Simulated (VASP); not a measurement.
# NaAl2O3 (Cmmm) in VASP: single point with PBE

Aim: the single point of NaAl2O3 with PBE.

All numbers are computed with VASP 6.6.1; they aren't measurements. Logs are shortened: lines on timing, memory, paths and dates and some standing lists are left out, and cuts for length are marked.

### Step 1. The cell of the first run

It takes space group Cmmm (No. 65, orthorhombic). The conventional cell has a = 5.245 Å, b = 9.334 Å, c = 2.861 Å, α = 90.00°, β = 90.00°, γ = 90.00°. Within 3.5 Å of Na (site symmetry mmm) lie 10 O at 2.62 to 3.03 Å and 2 Na at 2.86 Å and 6 Al at 2.92 to 3.15 Å. Within 2.3 Å of Al (site symmetry m2m) lie 5 O at 1.75 to 2.03 Å. O (site symmetry mmm) has 2 Al at 1.75 Å within 2.3 Å. Within 2.7 Å of O (site symmetry 2/m) lie 4 Al at 2.03 Å and 2 O at 2.62 Å.

The cell was generated, and may not be a known phase.

### Step 2. Single point, PBE

INCAR

```
ALGO = Normal
EDIFF = 1E-6
ENCUT = 600
GGA = PE
GGA_COMPAT = False
ISIF = 2
ISMEAR = 0
LASPH = True
LCHARG = True
LELF = True
LREAL = False
LVHAR = True
LWAVE = False
NBANDS = 24
NELM = 120
PREC = Accurate
SIGMA = 0.2
```

KPOINTS

```
k-points
0
Gamma
  4 4 6
```

POSCAR

```
NaAl2O3
1.0
    2.6222603791     -4.6669119923      0.0000000000
    2.6222603791      4.6669119923      0.0000000000
    0.0000000000      0.0000000000      2.8613454110
Na Al O
1 2 3
Direct
    0.5000000000      0.5000000000      0.0000000000
    0.1871838646      0.8128161354      0.0000000000
    0.8128161354      0.1871838646      0.0000000000
    0.0000000000      0.0000000000      0.0000000000
    0.5000000000      0.0000000000      0.5000000000
    0.0000000000      0.5000000000      0.5000000000
```

Potentials or basis: VASP PAW PBE potentials, release 64 (Na_pv, Al, O).

On the command line:

```sh
> cat potpaw_PBE.64/Na_pv/POTCAR potpaw_PBE.64/Al/POTCAR potpaw_PBE.64/O/POTCAR > POTCAR
> mpirun -np 1 vasp_std > vasp.out
```

OUTCAR:

```text
EDIFF = 1E-6
   ENCUT = 600
   GGA = PE
   ISIF = 2
   ISMEAR = 0
   LASPH = True
   LREAL = False
   NELM = 120
   PREC = Accurate

 ion  position               nearest neighbor table
   1  0.500  0.500  0.000-   2 2.92   3 2.92
   2  0.187  0.813  0.000-   4 1.75   5 2.03   6 2.03   5 2.03   6 2.03   3 2.87   3 2.87   1 2.92

   3  0.813  0.187  0.000-   4 1.75   5 2.03   6 2.03   5 2.03   6 2.03   2 2.87   2 2.87   1 2.92

   4  0.000  0.000  0.000-   2 1.75   3 1.75
   5  0.500  0.000  0.500-   2 2.03   3 2.03   2 2.03   3 2.03
   6  0.000  0.500  0.500-   2 2.03   3 2.03   2 2.03   3 2.03

  LATTYP: Found a base centered orthorhombic cell.
 ALAT       =     5.2445207582
 B/A-ratio  =     1.7797286759
 C/A-ratio  =     0.5455875842

  Lattice vectors:

 A1 = (   2.6222603791,  -4.6669119923,   0.0000000000)
 A2 = (   2.6222603791,   4.6669119923,   0.0000000000)
 A3 = (   0.0000000000,   0.0000000000,   2.8613454110)

Analysis of symmetry for initial positions (statically):
=====================================================================
 Subroutine PRICEL returns:
 Original cell was already a primitive cell.

 Routine SETGRP: Setting up the symmetry group for a
 base centered orthorhombic supercell.

 Subroutine GETGRP returns: Found  8 space group operations
 (whereof  8 operations were pure point group operations)
 out of a pool of  8 trial point group operations.

The static configuration has the point symmetry D_2h.

Analysis of symmetry for dynamics (positions and initial velocities):
=====================================================================
 Subroutine PRICEL returns:
 Original cell was already a primitive cell.

 Routine SETGRP: Setting up the symmetry group for a
 base centered orthorhombic supercell.

 Subroutine GETGRP returns: Found  8 space group operations
 (whereof  8 operations were pure point group operations)
 out of a pool of  8 trial point group operations.

The dynamic configuration has the point symmetry D_2h.

 Subroutine INISYM returns: Found  8 space group operations
 (whereof  8 operations are pure point group operations),
 and found     1 'primitive' translations

----------------------------------------------------------------------------------------

                                     Primitive cell
[... 94 lines left out ...]
   LNONCOLLINEAR =      F non collinear calculations
   LSORBIT =      F    spin-orbit coupling
   LASPH  =      T    aspherical Exc in radial PAW
   ENCUT  =  600.0 eV  44.10 Ry    6.64 a.u.  10.69 10.69  5.71*2*pi/ulx,y,z
   NELM   =    120;   NELMIN=  2; NELMDL= -5     # of ELM steps
   EDIFF  = 0.1E-05   stopping-criterion for ELM
   LREAL  =      F    real-space projection
   EDIFFG = 0.1E-04   stopping-criterion for IOM
   NSW    =      0    number of steps for IOM
   IBRION =     -1    ionic relax: 0-MD 1-quasi-New 2-CG
   NFREE  =      0    steps in history (QN), initial steepest desc. (CG)
   ISIF   =      2    stress and relaxation
   ISYM   =      2    0-nonsym 1-usesym 2-fastsym
   POTIM  = 0.5000    time-step for ionic-motion
   TEBEG  =    0.0;   TEEND  =   0.0 temperature during run
   PSTRESS=    0.0 pullay stress
   NELECT =      31.0000    total number of electrons
   NUPDOWN=      -1.0000    fix difference up-down
   EMIN   =  10.00;   EMAX   =-10.00  energy-range for DOS
   EFERMI =   0.00;   METHOD = LEGACY
   ISMEAR =     0;   SIGMA  =   0.20  broadening in eV -4-tet -1-fermi 0-gaus
   EFERMI_NEDOS =   21; number of points for ismear=-14 and -15
   IALGO  =     38    algorithm
   IMIX   =      4    mixing-type and parameters
     AMIX     =   0.40;   BMIX     =  1.00
     AMIX_MAG =   1.60;   BMIX_MAG =  1.00
  volume/ion in A,a.u.               =      11.67        78.77
  Fermi-wavevector in a.u.,A,eV,Ry     =   1.247652  2.357721 21.179314  1.556636
  Thomas-Fermi vector in A             =   2.381775
   LORBIT       =      0    0 simple, 1 ext, 2 COOP (PROOUT), +10 PAW based schemes
   GGA     = PE    functional components
   LHFCALC =     F    Hartree Fock is set to
   AEXX    =    0.0000 exact exchange contribution
   IVDW    =     0    specifies the selected vdW correction
   LEPSILON=     F    determine dielectric tensor
   LRPA    =     F    only Hartree local field effects (RPA)
 non-spin polarized calculation
 Gauss-broadening in eV      SIGMA  =   0.20
  energy-cutoff  :      600.00
  volume of cell :       70.03
 maximum number of plane-waves:      2352
 NGX is ok and might be reduce to    48

 number of electron      31.0000007 magnetization

 Free energy of the ion-electron system (eV)
  ---------------------------------------------------
  ext. energy  EPLUGINS =         0.00000000
  ---------------------------------------------------
  free energy    TOTEN  =       -35.41821729 eV

  energy without entropy =      -35.39497307  energy(sigma->0) =      -35.40659518

 E-fermi :   8.0634     XC(G=0): -10.1440

 val. band max:        7.9806904173   @ k =   0.0000   0.0000   0.5000
 cond. band min:       8.1239977819   @ k =   0.5000   0.2500   0.5000
 fundamental gap:      0.1433073646
 Fermi energy:         8.0633938111

 k-point     1 :       0.0000    0.0000    0.0000
  band No.  band energies     occupation
      1     -18.6027      2.00000
      2     -18.5216      2.00000
      3     -18.5107      2.00000
      4     -14.9691      2.00000
      5     -13.6847      2.00000
      6     -12.8855      2.00000
[... 637 lines left out ...]
     23      14.5066      0.00000
     24      15.7263      0.00000

 [... further k-points ...]
[... 5 lines left out ...]
  --------------------------------------------------------------------------------------
  -------------------------------------------------------------------------------------
  Total       -0.2108230      0.0142559     -0.2686833     -0.0000000      0.0000000      0.0000000
  in kB       -4.8230633      0.3261377     -6.1467508     -0.0000000      0.0000000      0.0000000
  external PRESSURE =      -3.5478922 kB  Pullay stress =       0.0000000 kB

 VOLUME and BASIS-vectors are now :
 -----------------------------------------------------------------------------
  energy-cutoff  :      600.00
  volume of cell :       70.03
      direct lattice vectors                 reciprocal lattice vectors
     2.622260379 -4.666911992  0.000000000     0.190675192 -0.107137225  0.000000000
     2.622260379  4.666911992  0.000000000     0.190675192  0.107137225  0.000000000
     0.000000000  0.000000000  2.861345411     0.000000000  0.000000000  0.349485943

 POSITION                                       TOTAL-FORCE (eV/Angst)
 -----------------------------------------------------------------------------------
      2.62226      0.00000      0.00000         0.000000      0.000000      0.000000
      2.62226      2.91977      0.00000         0.000000     -0.032729     -0.000000
      2.62226     -2.91977      0.00000         0.000000      0.032729      0.000000
      0.00000      0.00000      0.00000         0.000000      0.000000      0.000000
      1.31113     -2.33346      1.43067        -0.000000     -0.000000      0.000000
      1.31113      2.33346      1.43067         0.000000      0.000000      0.000000
 -----------------------------------------------------------------------------------
    total drift:                                0.000000     -0.000000     -0.000000

  FREE ENERGIE OF THE ION-ELECTRON SYSTEM (eV)
  ---------------------------------------------------
  free  energy   TOTEN  =       -35.4182172867 eV

  energy  without entropy=      -35.3949730706  energy(sigma->0) =      -35.40659518
```

OSZICAR:

```text
N       E                     dE             d eps       ncg     rms          rms(c)
DAV:   1     0.243224585984E+03    0.24322E+03   -0.15921E+04  1352   0.146E+03
DAV:   2    -0.176843636196E+02   -0.26091E+03   -0.23581E+03  1528   0.373E+02
DAV:   3    -0.400121070423E+02   -0.22328E+02   -0.21821E+02  1752   0.102E+02
DAV:   4    -0.404813155825E+02   -0.46921E+00   -0.46871E+00  1448   0.163E+01
DAV:   5    -0.404922806083E+02   -0.10965E-01   -0.10964E-01  1824   0.250E+00    0.129E+01
DAV:   6    -0.355078059348E+02    0.49845E+01   -0.16366E+01  1632   0.394E+01    0.440E+00
DAV:   7    -0.354735082818E+02    0.34298E-01   -0.77812E-01  1448   0.546E+00    0.247E+00
DAV:   8    -0.354223903907E+02    0.51118E-01   -0.13239E-01  1680   0.295E+00    0.474E-01
DAV:   9    -0.354176888591E+02    0.47015E-02   -0.13856E-02  1816   0.909E-01    0.218E-01
DAV:  10    -0.354181958942E+02   -0.50704E-03   -0.30212E-03  1464   0.329E-01    0.147E-01
DAV:  11    -0.354182199274E+02   -0.24033E-04   -0.52939E-04  1552   0.178E-01    0.183E-02
DAV:  12    -0.354182164868E+02    0.34406E-05   -0.42396E-05  1664   0.576E-02    0.649E-03
DAV:  13    -0.354182172867E+02   -0.79991E-06   -0.56151E-06  1616   0.174E-02
   1 F= -.35418217E+02 E0= -.35406595E+02  d E =-.232442E-01
```

It took 50 s on 1 thread of Intel Xeon 8481C, shared host; peak memory 0.24 GiB.

Results:

```
Free energy            : -35.4182 eV
Pressure               : -0.4 GPa
Largest force          : 0.033 eV/Å
Band gap on the k mesh : zero (an odd number of electrons rules out a gap without spin polarisation)
```

Forces in eV/Å, atoms in the order of the input:
```
Na   0.000  0.000  0.000
Al   0.000 -0.033  0.000
Al   0.000  0.033  0.000
O    0.000  0.000  0.000
O    0.000  0.000  0.000
O    0.000  0.000  0.000
```

Stress tensor (GPa, compression positive):
```
-0.48  0.00  0.00
 0.00  0.03  0.00
 0.00  0.00 -0.61
```

Levels at points of the mesh, in eV from the Fermi level:
```csv
k point,band 13,band 14,band 15,band 16,band 17,band 18,band 19,band 20
"(0.00, 0.00, 0.00)",-5.77,-5.00,-4.17,-3.00,1.19,1.78,2.29,3.48
"(0.50, 0.00, 0.00)",-6.88,-5.54,-4.21,-0.45,-0.35,2.49,2.73,5.61
"(0.50, 0.50, 0.00)",-6.36,-5.58,-4.25,-1.41,0.49,2.67,3.87,4.10
"(0.00, 0.00, 0.50)",-6.70,-5.81,-5.18,-0.08,2.56,2.56,3.77,4.54
"(0.50, 0.00, 0.50)",-6.40,-5.76,-5.68,1.41,1.77,2.75,2.76,4.13
"(0.50, 0.50, 0.50)",-5.50,-5.44,-5.14,-0.62,1.39,1.99,3.68,4.03
```

Caveat: the k points lie up to 0.37 Å⁻¹ apart, too coarse for converged energies and pressures of a metal; an odd number of electrons without spin polarisation forces a metal; a magnetic or distorted state may lie lower.

The gap in the log of VASP goes by the Fermi energy; the results here count the filled bands.